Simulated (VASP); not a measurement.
Input of a VASP 6.6.1 run:

INCAR

```
SYSTEM = Cu
PREC = Accurate
ENCUT = 600
EDIFF = 1E-7
ISMEAR = 0
SIGMA = 0.05
LREAL = .FALSE.
LASPH = .TRUE.
NELM = 120
ALGO = Normal
ISIF = 3
LWAVE = .FALSE.
LCHARG = .FALSE.
GGA = B5
ALDAX = 1.0
AGGAX = 1.0
AGGAC = 1.0
ALDAC = 0.0
IVDW = 12
VDW_S6 = 1.0
VDW_S8 = 2.6996
VDW_A1 = 0.4298
VDW_A2 = 4.2359
IBRION = 2
NSW = 50
EDIFFG = -0.05
GGA_COMPAT = .FALSE.
NELMIN = 4
```

File KPOINTS:

```
regular mesh
0
G
  9 9 3
  0 0 0
```

POSCAR

```
Cu
1.0
    2.5307640000      0.0000000000      0.0000000000
   -1.2653820000      2.1917060000      0.0000000000
    0.0000000000      0.0000000000      8.2618150000
Cu
4
Direct
    0.0000000000      0.0000000000      0.0000000000
    0.3333333333      0.6666666667      0.2500000000
    0.0000000000      0.0000000000      0.5000000000
    0.6666666667      0.3333333333      0.7500000000
```

Potentials or basis: VASP PAW PBE potentials, release 64 (Cu).

Launch:

```sh
$ cat potpaw_PBE.64/Cu/POTCAR > POTCAR
$ mpirun -np 1 vasp_std > vasp.out
```

**Question.** Estimate the relaxed volume.

**Answer.** 11.18 Å³/atom.

**Question.** What does it give for the dispersion energy per atom?

**Answer.** -1.397 eV.

**Question.** Estimate the space group after relaxing (to 0.1 Å).

**Answer.** P6_3/mmc (No. 194).

**Question.** Estimate the relaxed cell.

**Answer.** a = 2.504 Å, b = 2.504 Å, c = 8.238 Å, α = 90.00°, β = 90.00°, γ = 120.00°.

The path:
| step | energy change (eV) | largest force (eV/Å) | pressure (GPa) | volume (Å³) |
| --- | --- | --- | --- | --- |
| 1 | 0.0000 | 0.0000 | -3.85 | 45.83 |
| 2 | -0.0092 | 0.0000 | 2.72 | 44.02 |
| 3 | -0.0147 | 0.0000 | 0.12 | 44.70 |
| 4 | -0.0152 | 0.0000 | 0.10 | 44.72 |

Caveat: the dispersion term is far too large for a dense solid, which distorts pressure and volume; the PAW data sets were made with another functional, which shifts forces and pressure a little.

Time and hardware: the BLYP+D3(BJ) cell relaxation behind this (4 atoms in its input) took 3.4 min on one MPI rank of Intel Xeon 6975P-C (Granite Rapids). The host was shared with other jobs.
